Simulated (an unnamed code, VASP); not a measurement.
## Two plane-wave programs on Cu4Sn3

```
CELL_PARAMETERS angstrom
6.49500 -3.75000 0.00000
6.49500 3.75000 0.00000
0.00000 0.00000 5.29000
ATOMIC_POSITIONS crystal
Cu 0.00000 0.00000 0.00000
Cu 0.00000 0.00000 0.50000
Cu 0.33333 0.33333 0.50000
Cu 0.33333 0.33333 0.00000
Cu 0.66667 0.33333 0.75000
Cu 0.33333 0.66667 0.25000
Cu 0.66667 0.66667 0.00000
Cu 0.66667 0.66667 0.50000
Sn 0.00000 0.33334 0.75000
Sn 0.66666 0.00000 0.75000
Sn 0.33333 0.66667 0.75000
Sn 0.00000 0.66666 0.25000
Sn 0.33334 0.00000 0.25000
Sn 0.66667 0.33333 0.25000
```

Alike in both runs: task relaxation of cell and atoms; functional PBE; k mesh 3 × 3 × 3; occupations gaussian, width 0.2 eV; no spin polarisation.

```csv
,VASP,unnamed code
version,VASP 6.6.1,unnamed code
potentials or method,"VASP PAW PBE potentials, release 64 (Cu, Sn_d)","scalar-relativistic, plane waves, PAW"
plane-wave cutoff (eV),600,420
valence electrons in the cell,172,236
```

```csv
,VASP,unnamed code,unnamed code less VASP
"gap on the k mesh at the Fermi level, each at its own relaxed structure (eV)",none,none,-
relaxed volume (Å³/atom),18.14,18.02,-0.117
relaxed length of the cell vector where the two differ most in proportion (Å),5.218,5.208,-0.0097
```

A gap of «none» marks a metal or a gap that the smearing closes. VASP's potentials hold 172 valence electrons a cell and the unnamed code's 236, so a difference there can come from the potentials and not from the codes.

The k mesh is coarse, so the values compare programs but aren't converged.

Time and hardware:

- unnamed code: 61 s of wall time on 1 thread of an Intel Xeon 6975P-C (Granite Rapids), started by `dft run input.yaml --threads 1 --pin off --max-ram 2560MiB --backend cpu --events-out ev --progress --plain --runs-dir out`.

Each run was timed once on a shared host, so it is rough. The unnamed code's time covers its whole relaxation, of 5 steps. The unnamed code was a development build.
